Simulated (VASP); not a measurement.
Runs of VASP 6.6.1 on LiH. It takes space group Pm-3m (No. 221, cubic). Conventional cell: a = 2.502 Å, b = 2.502 Å, c = 2.502 Å, α = 90.00°, β = 90.00°, γ = 90.00°. Within 2.9 Å of Li (site symmetry m-3m) lie 8 H at 2.17 Å and 6 Li at 2.50 Å. Within 2.9 Å of H (site symmetry m-3m) lie 8 Li at 2.17 Å and 6 H at 2.50 Å. 

```csv
level,k mesh,cutoff (eV),smearing,gap on the mesh (eV),pressure (GPa)
r2SCAN,8 × 8 × 8,830,gaussian 0.05 eV,1.28,0.0
r2SCAN,3 × 3 × 3,830,gaussian 0.01 eV,6.83,(a)
r2SCAN,8 × 8 × 8,830,gaussian 0.2 eV,1.28,0.0
PBE,4 × 4 × 4,750,gaussian 0.01 eV,0.64,(b)
r2SCAN,2 × 2 × 2,830,gaussian 0.01 eV,0.91,13.5
```

Alike in all rows: task single point; potentials or basis VASP PAW PBE potentials, release 64 (Li_sv, H); no spin polarisation; cell as given.

Task: Fill in the values left out.

Result: (a) -2.5; (b) 1.2.

Caveats: some runs use coarse meshes; the structure was generated, so it needn't be the stable form of LiH; the PAW data sets were made with another functional, which shifts forces and pressure a little (at least some runs); an odd mesh through Γ misses points on the zone boundary, where band edges can lie (at least some runs).

Wall time of the runs with 2 atoms in the input: PBE single point, 4.3 s; r2SCAN single point (4 runs), 16 to 39 s each. They ran on one MPI rank of Intel Xeon 8259CL. Launch command: `mpirun -np 1 vasp_std > vasp.out`. The times give a sense of scale, and aren't a controlled comparison. The hosts were shared, so the times are rough.
